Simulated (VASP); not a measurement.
## AlNi3: single point with PBE

Crystal: AlNi3.

```
Ni Al
1.0
     3.52305    0.00000    0.00000
     0.00000    3.52305    0.00000
     0.00000    0.00000    3.52305
Ni Al
3 1
Direct
  0.50269 0.49641 0.01358
  0.50059 0.00624 0.49795
  0.98379 0.49754 0.50453
  0.99986 0.99934 0.99802
```

```json
{
  "Program": "VASP 6.6.1",
  "Task": "single point",
  "Functional": "PBE",
  "Potentials or basis": "VASP PAW PBE potentials, release 64 (Ni, Al)",
  "Cutoff": "520 eV",
  "k mesh": "6 × 6 × 6",
  "Occupations": "methfessel-paxton, width 0.1 eV",
  "Spin": "collinear spin, ferromagnetic start",
  "Starting moments": "[1.0, 1.0, 1.0, 0.0] μB",
  "Dipole correction": "no",
  "Further INCAR settings": "ALGO = Normal; EDIFF = 1e-06; NBANDS = 28"
}
```

- Pressure: 7.7 GPa
- Largest force: 0.667 eV/Å
- Net moment: 0.76 μB per cell
- Site moments: Ni +0.27; Al -0.01 μB
- Valence electrons inside the program's atomic spheres: Ni 9.45; Al 0.82

Forces on the atoms (eV/Å):
```
Ni  -0.395  0.231 -0.435
Ni  -0.324 -0.336  0.289
Ni   0.635  0.193  0.067
Al   0.083 -0.088  0.079
```

Stress tensor (GPa, compression positive):
```
 7.66  0.18  0.23
 0.18  7.77 -0.20
 0.23 -0.20  7.77
```

Levels at points of the mesh, in eV from the Fermi level:
Spin up:
| k point | band 13 | band 14 | band 15 | band 16 | band 17 | band 18 | band 19 | band 20 | band 21 | band 22 |
| --- | --- | --- | --- | --- | --- | --- | --- | --- | --- | --- |
| (0.00, 0.00, 0.00) | -0.28 | -0.11 | -0.11 | -0.10 | 0.89 | 0.91 | 0.92 | 6.71 | 6.71 | 7.56 |
| (0.50, 0.00, 0.00) | -1.27 | -1.15 | -1.08 | -0.54 | -0.11 | 5.54 | 5.55 | 5.79 | 5.80 | 6.55 |
| (0.00, 0.50, 0.00) | -1.28 | -1.13 | -1.08 | -0.54 | -0.11 | 5.58 | 5.59 | 5.73 | 5.74 | 6.58 |
| (0.00, 0.00, 0.50) | -1.27 | -1.14 | -1.07 | -0.54 | -0.11 | 5.59 | 5.60 | 5.73 | 5.74 | 6.56 |
| (0.50, 0.50, 0.00) | -1.35 | -1.19 | -1.02 | -1.00 | -0.60 | 0.86 | 0.86 | 8.28 | 8.31 | 8.39 |
| (0.00, 0.50, 0.50) | -1.35 | -1.22 | -1.01 | -1.00 | -0.60 | 0.86 | 0.86 | 8.28 | 8.30 | 8.37 |
| (0.50, 0.00, 0.50) | -1.35 | -1.19 | -1.03 | -1.00 | -0.60 | 0.86 | 0.86 | 8.25 | 8.32 | 8.43 |
| (0.50, 0.50, 0.50) | -1.35 | -1.10 | -1.10 | -0.28 | -0.27 | -0.27 | -0.20 | 3.56 | 4.14 | 4.14 |
Spin down:
```tsv
k point	band 12	band 13	band 14	band 15	band 16	band 17	band 18	band 19	band 20	band 21
(0.00, 0.00, 0.00)	-0.43	0.01	0.36	0.36	0.37	0.85	0.88	0.89	6.80	6.81
(0.50, 0.00, 0.00)	-1.06	-0.94	-0.91	-0.84	-0.34	0.36	5.60	5.61	5.85	5.85
(0.00, 0.50, 0.00)	-1.13	-0.95	-0.88	-0.83	-0.34	0.36	5.64	5.65	5.78	5.80
(0.00, 0.00, 0.50)	-1.11	-0.94	-0.89	-0.83	-0.34	0.36	5.64	5.66	5.79	5.79
(0.50, 0.50, 0.00)	-1.22	-1.16	-1.05	-0.80	-0.58	-0.45	1.17	1.17	8.31	8.36
(0.00, 0.50, 0.50)	-1.21	-1.16	-1.08	-0.80	-0.57	-0.45	1.17	1.17	8.32	8.34
(0.50, 0.00, 0.50)	-1.22	-1.16	-1.04	-0.80	-0.59	-0.46	1.17	1.17	8.28	8.36
(0.50, 0.50, 0.50)	-1.20	-1.19	-0.91	-0.90	-0.23	0.12	0.12	0.13	3.66	4.36
```

Wall time 120 s on 1 thread of Intel(R) Xeon(R) 6975P-C (Granite Rapids), with other jobs on the host, peak memory 0.31 GiB.

Caveat: the cell stands under pressure.
